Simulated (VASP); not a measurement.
# SnPbO2 in VASP: notebook, part 2 of 2

VASP 6.6.1.

### 5 Single point, PBE

Input file INCAR:

```
  ALGO = Normal
  EDIFF = 1E-6
  ENCUT = 520
  GGA = PE
  ISIF = 2
  ISMEAR = 0
  LASPH = True
  LCHARG = False
  LREAL = False
  LWAVE = False
  NBANDS = 50
  NELM = 80
  PREC = Accurate
  SIGMA = 0.1
```

Input file KPOINTS:

```
k-points
0
Gamma
  4 4 2
```

Input file POSCAR:

```
SnPbO2
1.0
    0.0000719350      3.9626166725      0.0019867853
   -0.0098733377      0.0026405103      5.2623363477
    7.8474995499      0.0002266599     -0.0160401052
Sn Pb O
2 2 4
Direct
   -0.0000477377      0.2111710397      0.5002320812
    0.9995632414      0.2106164972      0.0007513837
    0.5002136795      0.7606689862      0.2495531470
    0.5003611760      0.7617083026      0.7492213186
    0.4999811374      0.0112503193      0.4999444826
    0.5000394662      0.0105149444      1.0003240556
   -0.0000603526      0.0063338138      0.2500473537
   -0.0000506101      0.0077360970      0.7499261776
```

Potentials or basis: VASP PAW PBE potentials, release 64 (Sn_d, Pb_d, O).

Command:

```
cat potpaw_PBE.64/Sn_d/POTCAR potpaw_PBE.64/Pb_d/POTCAR potpaw_PBE.64/O/POTCAR > POTCAR
mpirun -np 1 vasp_std > vasp.out
```

OUTCAR:

```text
EDIFF = 1E-6
   ENCUT = 520
   GGA = PE
   ISIF = 2
   ISMEAR = 0
   LASPH = True
   LREAL = False
   NELM = 80
   PREC = Accurate

 ion  position               nearest neighbor table
   1  1.000  0.211  0.500-   7 2.24   8 2.24   5 2.24   5 2.24   4 3.66   3 3.66   4 3.66   3 3.66

   2  1.000  0.211  0.001-   8 2.24   7 2.24   6 2.24   6 2.24   4 3.66   4 3.66   3 3.66   3 3.66

   3  0.500  0.761  0.250-   6 2.36   5 2.36   7 2.37   7 2.37   1 3.66   2 3.66   2 3.66   1 3.66
                             4 3.92   4 3.93
   4  0.500  0.762  0.749-   5 2.36   6 2.36   8 2.37   8 2.37   2 3.66   2 3.66   1 3.66   1 3.66
                             3 3.92   3 3.93
   5  0.500  0.011  0.500-   1 2.24   1 2.24   4 2.36   3 2.36
   6  0.500  0.011  0.000-   2 2.24   2 2.24   3 2.36   4 2.36
   7  1.000  0.006  0.250-   2 2.24   1 2.24   3 2.37   3 2.37
   8  1.000  0.008  0.750-   2 2.24   1 2.24   4 2.37   4 2.37

  LATTYP: Found a triclinic cell.
 ALAT       =     5.2623462725
 B/A-ratio  =     1.7987613474
 C/A-ratio  =     0.7530133834
 COS(alpha) =     0.0005195276
 COS(beta)  =     0.0010031214
 COS(gamma) =     0.5591881277

  Lattice vectors:

 A1 = (   0.0098733377,  -0.0026405103,  -5.2623363477)
 A2 = (   7.8573728876,  -0.0024138504,  -5.2783764529)
 A3 = (  -0.0000719350,  -3.9626166725,  -0.0019867853)

Analysis of symmetry for initial positions (statically):
=====================================================================
 Subroutine PRICEL returns:
 Original cell was already a primitive cell.

 Routine SETGRP: Setting up the symmetry group for a
 triclinic supercell.

 Subroutine GETGRP returns: Found  1 space group operations
 (whereof  1 operations were pure point group operations)
 out of a pool of  2 trial point group operations.

The static configuration has the point symmetry C_1 .

Analysis of symmetry for dynamics (positions and initial velocities):
[... 143 lines left out ...]
   GGA     = PE    functional components
   LHFCALC =     F    Hartree Fock is set to
   AEXX    =    0.0000 exact exchange contribution
   IVDW    =     0    specifies the selected vdW correction
   LEPSILON=     F    determine dielectric tensor
   LRPA    =     F    only Hartree local field effects (RPA)
 non-spin polarized calculation
 Gauss-broadening in eV      SIGMA  =   0.10
  energy-cutoff  :      520.00
  volume of cell :      163.64
 maximum number of plane-waves:      4448
 NGX is ok and might be reduce to    30
   NGX = 15   NGY = 19   NGZ = 29

 number of electron      79.9999982 magnetization

 Free energy of the ion-electron system (eV)
  ---------------------------------------------------
  ext. energy  EPLUGINS =         0.00000000
  ---------------------------------------------------
  free energy    TOTEN  =       -44.31935372 eV

  energy without entropy =      -44.31935372  energy(sigma->0) =      -44.31935372

 E-fermi :   5.4794     XC(G=0):  -9.5372

 val. band max:        5.0401344268   @ k =   0.0000   0.0000   0.0000
 cond. band min:       6.1400780626   @ k =   0.5000   0.0000  -0.0000
 fundamental gap:      1.0999436358
 Fermi energy:         5.4793522509

 k-point     1 :       0.0000    0.0000    0.0000
  band No.  band energies     occupation
      1     -15.9781      2.00000
      2     -15.8866      2.00000
      3     -15.8821      2.00000
      4     -15.7340      2.00000
      5     -15.7329      2.00000
      6     -15.7327      2.00000
[... 1049 lines left out ...]
     49      11.5220      0.00000
     50      11.6133      0.00000

------------------------ aborting loop because EDIFF is reached ----------------------------------------

  FORCE on cell =-STRESS in cart. coord.  units (eV):
  Direction    XX          YY          ZZ          XY          YZ          ZX
  --------------------------------------------------------------------------------------
  -------------------------------------------------------------------------------------
  Total        0.1801268      0.1145140      0.0502141     -0.0028702     -0.0124088      0.0418155
  in kB        1.7635947      1.1211898      0.4916382     -0.0281012     -0.1214924      0.4094094
  external PRESSURE =       1.1254742 kB  Pullay stress =       0.0000000 kB

 VOLUME and BASIS-vectors are now :
 -----------------------------------------------------------------------------
  energy-cutoff  :      520.00
  volume of cell :      163.64
      direct lattice vectors                 reciprocal lattice vectors
     0.000071935  3.962616672  0.001986785    -0.000007548  0.252358564 -0.000126641
    -0.009873338  0.002640510  5.262336348     0.000388421 -0.000095285  0.190030439
     7.847499550  0.000226660 -0.016040105     0.127429614 -0.000002433  0.000239088

 POSITION                                       TOTAL-FORCE (eV/Angst)
 -----------------------------------------------------------------------------------
      3.92356      3.96310      1.10522        -0.001131     -0.003397      0.054286
      0.00389      3.96144      1.11031         0.000610      0.003447      0.062775
      1.95089      1.98422      3.99989        -0.001384      0.001252     -0.032140
      5.87203      1.98492      3.99734         0.003771     -0.000927     -0.036109
      3.92324      1.98138      0.05218         0.002805      0.002068     -0.012424
      0.00248      1.98149      0.05632        -0.006957     -0.002918     -0.010874
      1.96226      3.96245      0.03131         0.002390     -0.000312     -0.006124
      5.88504      3.96261      0.03067        -0.000105      0.000786     -0.019389
 -----------------------------------------------------------------------------------
    total drift:                               -0.000208      0.000058     -0.000998

  FREE ENERGIE OF THE ION-ELECTRON SYSTEM (eV)
  ---------------------------------------------------
  free  energy   TOTEN  =       -44.3193537247 eV

  energy  without entropy=      -44.3193537247  energy(sigma->0) =      -44.31935372
```

OSZICAR:

```text
N       E                     dE             d eps       ncg     rms          rms(c)
DAV:   1     0.111413620754E+04    0.11141E+04   -0.37872E+04  2096   0.215E+03
DAV:   2     0.179018796507E+03   -0.93512E+03   -0.89169E+03  2080   0.629E+02
DAV:   3    -0.341373402849E+02   -0.21316E+03   -0.20367E+03  2422   0.268E+02
DAV:   4    -0.522267751481E+02   -0.18089E+02   -0.17808E+02  2422   0.819E+01
DAV:   5    -0.529699614808E+02   -0.74319E+00   -0.74157E+00  2574   0.178E+01    0.171E+01
DAV:   6    -0.442711639207E+02    0.86988E+01   -0.36483E+01  3170   0.550E+01    0.707E+00
DAV:   7    -0.443785608755E+02   -0.10740E+00   -0.62623E+00  2486   0.127E+01    0.395E+00
DAV:   8    -0.443526121385E+02    0.25949E-01   -0.12075E+00  3124   0.603E+00    0.134E+00
DAV:   9    -0.443152360578E+02    0.37376E-01   -0.17447E-01  3064   0.386E+00    0.360E-01
DAV:  10    -0.443199971949E+02   -0.47611E-02   -0.28888E-02  3168   0.142E+00    0.282E-01
DAV:  11    -0.443192516199E+02    0.74558E-03   -0.54505E-03  3064   0.609E-01    0.811E-02
DAV:  12    -0.443193775658E+02   -0.12595E-03   -0.21357E-03  2826   0.207E-01    0.610E-02
DAV:  13    -0.443193521661E+02    0.25400E-04   -0.22981E-04  2744   0.149E-01    0.184E-02
DAV:  14    -0.443193542746E+02   -0.21085E-05   -0.22302E-05  2710   0.333E-02    0.126E-02
DAV:  15    -0.443193537247E+02    0.54990E-06   -0.48032E-06  2008   0.131E-02
   1 F= -.44319354E+02 E0= -.44319354E+02  d E =-.738245E-11
```

stdout:

```text
POSCAR found type information on POSCAR SnPbO
 POSCAR found :  3 types and       8 ions
 scaLAPACK will be used
 LDA part: xc-table for (Slater+PW92), standard interpolation
 POSCAR, INCAR and KPOINTS ok, starting setup
 FFT: planning ... GRIDC
 FFT: planning ... GRID_SOFT
 FFT: planning ... GRID
 WAVECAR not read
 entering main loop
```

Run time: 88 s. Hardware: 1 thread of AMD EPYC 9R45 (Zen 5), shared host; peak memory 0.3 GiB.

Results:

- Free energy: -44.3194 eV
- Pressure: 0.1 GPa
- Largest force: 0.063 eV/Å
- Band gap on the k mesh: 1.10 eV

Forces in eV/Å, atoms in the order of the input:
```
Sn  -0.001 -0.003  0.054
Sn   0.001  0.003  0.063
Pb  -0.001  0.001 -0.032
Pb   0.004 -0.001 -0.036
O    0.003  0.002 -0.012
O   -0.007 -0.003 -0.011
O    0.002  0.000 -0.006
O    0.000  0.001 -0.019
```

Stress tensor (GPa, compression positive):
```
 0.18  0.00  0.04
 0.00  0.11 -0.01
 0.04 -0.01  0.05
```

Caveat: spin-orbit coupling is left out, which moves the levels of the heavy elements.

### 6 The runs side by side

```tsv
potentials or basis	cell	k mesh	cutoff (eV)	smearing	gap on the mesh (eV)	pressure (GPa)	largest force (eV/Å)
VASP PAW PBE potentials, release 64 (Sn_d, Pb_d, O_h)	a = 3.948, b = 3.948, c = 5.111 Å, 4 atoms, atomic positions A	4 × 4 × 3	910	gaussian 0.15 eV	0.96	0.1	0.02
VASP PAW PBE potentials, release 64 (Sn_d, Pb_d, O_h)	a = 3.946, b = 3.946, c = 5.223 Å, 4 atoms, atomic positions B	8 × 8 × 6	910	gaussian 0.02 eV	1.08	0.0	0.05
VASP PAW PBE potentials, release 64 (Sn_d, Pb_d, O)	a = 3.946, b = 5.223, c = 7.892 Å, 8 atoms, atomic positions C	4 × 4 × 2	520	gaussian 0.1 eV	1.08	0.2	0.06
VASP PAW PBE potentials, release 64 (Sn_d, Pb_d, O)	a = 3.963, b = 5.262, c = 7.848 Å, angles 90.2, 90.0, 89.9°, 8 atoms, atomic positions D	4 × 4 × 2	520	gaussian 0.1 eV	1.10	0.1	0.06
```

Alike in all rows: task single point; level PBE; no spin polarisation.

Caveats: spin-orbit coupling is left out, which moves the levels of the heavy elements; the cutoff is under 1.25 times the usual one of these potentials, so pressure, stress and relaxed cells hold a basis-set (Pulay) error (at least some runs); an odd mesh through Γ misses points on the zone boundary, where band edges can lie (at least some runs).

Total energies depend on the potentials used, so only differences within one code and one set of settings carry meaning.
